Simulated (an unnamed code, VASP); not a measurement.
## One calculation of BiTe, two programs

Contents of POSCAR:

```
BiTe
1.0
    0.0000000000      3.2350000000      3.2350000000
    3.2350000000      0.0000000000      3.2350000000
    3.2350000000      3.2350000000      0.0000000000
Bi Te
1 1
Direct
   -0.0038639876      0.0038639876      0.0038639876
    0.5000000000      0.5000000000      0.5000000000
```

File INCAR.step1:

```
  PREC = Accurate
  ENCUT = 520
  ISMEAR = 0
  SIGMA = 0.15
  LREAL = F
  LASPH = T
  NELM = 100
  NBANDS = 18
  GGA = PE
  ALGO = Normal
  EDIFF = 1E-4
  LWAVE = T
  LCHARG = F
```

The input INCAR.step2:

```
  PREC = Accurate
  ENCUT = 520
  EDIFF = 1E-7
  ISMEAR = 0
  SIGMA = 0.15
  LREAL = F
  LASPH = T
  NELM = 100
  ALGO = Normal
  ISIF = 2
  LWAVE = F
  LCHARG = F
  METAGGA = R2SCAN
  LMIXTAU = T
  NBANDS = 18
  ISTART = 1
```

File KPOINTS:

```
regular mesh
0
Gamma
  14 14 14
```

Input for the unnamed code:

```yaml
crystal:
  lattice:
    - [0.0, 3.235, 3.235]
    - [3.235, 0.0, 3.235]
    - [3.235, 3.235, 0.0]
  atoms:
    - { symbol: Bi, position: [-0.0038639876, 0.0038639876, 0.0038639876] }
    - { symbol: Te, position: [0.5, 0.5, 0.5] }
basis:
  ecutwfc: 500
kpoints:
  mp_grid: { grid: [14, 14, 14] }
hamiltonian:
  xc: r2scan
scf:
  occupations: { method: gaussian, width: 0.15 }
output:
  forces: true
  stress: true
  eigenvalues: true
```

Change from the starting cell: all Bi atoms moved +0.025 Å, as atom 1 along Cartesian [1 0 0].

Alike in both runs: task single point; functional r2SCAN; k mesh 14 × 14 × 14; occupations gaussian, width 0.15 eV; no spin polarisation.

|  | VASP | unnamed code |
| --- | --- | --- |
| version | VASP 6.6.1 | unnamed code |
| potentials or method | VASP PAW PBE potentials, release 64 (Bi_d, Te) | scalar-relativistic, plane waves, PAW |
| plane-wave cutoff (eV) | 520 | 500 |
| valence electrons in the cell | 21 | 31 |

```tsv
	VASP	unnamed code	unnamed code less VASP
gap on the k mesh at the Fermi level (eV)	none	none	-
pressure (GPa)	0.0	0.0	+0.03
rms of the force components (eV/Å)	0.036	0.036	-0.0001
```

VASP's potentials were made for PBE, not for r2SCAN. Atom by atom the forces differ by 0.000 eV/Å (rms over components). A gap of «none» marks a metal or a gap that the smearing closes. VASP's potentials hold 21 valence electrons a cell and the unnamed code's 31, so a difference there can come from the potentials and not from the codes.

Spin-orbit coupling is off throughout.

How long it took:

|  | unnamed code | VASP |
| --- | --- | --- |
| wall time | 74 s | not given |
| run on | 1 thread | 1 core |
| processor | Arm Neoverse V1 | AMD EPYC 9755 |
| launch command | `dft run input.yaml --threads 1 --pin off --max-ram 2560MiB --backend cpu --events-out ev --progress --plain --runs-dir out` | `mpirun -np 1 vasp_std > vasp.out` |

Each run was timed once on a host shared with other jobs, which can slow it. A time includes anything else that the run computed. The unnamed code was a development build. These times show the scale of the cost.
